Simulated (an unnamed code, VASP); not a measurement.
# P in VASP and in the unnamed code

File INCAR:

```
PREC     = Accurate       # precision mode
ENCUT    = 600            # plane-wave cutoff, eV
EDIFF    = 1E-6           # SCF threshold, eV
ISMEAR   = 0              # smearing method
SIGMA    = 0.1            # smearing width, eV
LREAL    = False          # projectors in reciprocal space
LASPH    = True           # aspherical terms in the spheres
NELM     = 100            # most SCF steps
ALGO     = Normal         # electronic algorithm
ISIF     = 3              # what is computed and relaxed
LWAVE    = False          # write WAVECAR
LCHARG   = False          # write CHGCAR
GGA      = PE             # functional
IBRION   = 2              # ionic algorithm
NSW      = 90             # ionic steps
EDIFFG   = -0.04          # ionic threshold
```

File KPOINTS:

```
Automatic mesh
0
Gamma
  8 8 8
```

The input POSCAR:

```
P
1.0
   -1.7280705800      1.7280705800      4.2764094100
    1.7280705800     -1.7280705800      4.2764094100
    1.7280705800      1.7280705800     -4.2764094100
P
3
Direct
    0.3798992300      0.3798992300      0.0000000000
    0.7500000000      0.2500000000      0.5000000000
    0.6201007700      0.6201007700      0.0000000000
```

Input for the unnamed code:

```yaml
crystal:
  lattice:
    - [-1.72807058, 1.72807058, 4.27640941]
    - [1.72807058, -1.72807058, 4.27640941]
    - [1.72807058, 1.72807058, -4.27640941]
  atoms:
    - { symbol: P, position: [0.37989923, 0.37989923, 0.0] }
    - { symbol: P, position: [0.75, 0.25, 0.5] }
    - { symbol: P, position: [0.62010077, 0.62010077, 0.0] }
basis:
  ecutwfc: 420
kpoints:
  mp_grid: { grid: [8, 8, 8] }
hamiltonian:
  xc: pbe
scf:
  occupations: { method: gaussian, width: 0.1 }
  lower_state_search: "off"
output:
  forces: true
  stress: true
  eigenvalues: true
relax:
  adjacent_minimum: "off"
  f_tol: 0.04
  max_steps: 70
  cell: { stress_tol: 0.4 }
```

Alike in both runs: task relaxation of cell and atoms; functional PBE; k mesh 8 × 8 × 8; occupations gaussian, width 0.1 eV; no spin polarisation.

|  | VASP | unnamed code |
| --- | --- | --- |
| version | VASP 6.6.1 | unnamed code |
| potentials or method | VASP PAW PBE potentials, release 64 (P) | scalar-relativistic, plane waves, PAW |
| plane-wave cutoff (eV) | 600 | 420 |
| valence electrons in the cell | 15 | 15 |

```csv
,VASP,unnamed code,unnamed code less VASP
"gap on the k mesh at the Fermi level, each at its own relaxed structure (eV)",none,none,-
relaxed volume (Å³/atom),23.08,22.52,-0.555
relaxed length of the cell vector where the two differ most in proportion (Å),7.124,5.045,-2.0792
```

A gap of «none» marks a metal or a gap that the smearing closes. One of these differences is far larger than is usual between the two programs; its cause wasn't traced.

Noted on VASP's run: the volume moved by over 15 %.

Cost of the runs:

|  | VASP | unnamed code |
| --- | --- | --- |
| wall time | not given | 51 s |
| run on | 1 core | 1 thread |
| processor | Intel Xeon 6975P-C (Granite Rapids) | Arm Neoverse V1 |
| launch command | `mpirun -np 1 vasp_std > vasp.out` | `dft run input.yaml --threads 1 --pin off --max-ram 2560MiB --backend cpu --events-out ev --progress --plain --runs-dir out` |

Each run was timed once on a host shared with other jobs, which can slow it. The unnamed code's time covers its whole relaxation, of 9 steps. The unnamed code was a development build.
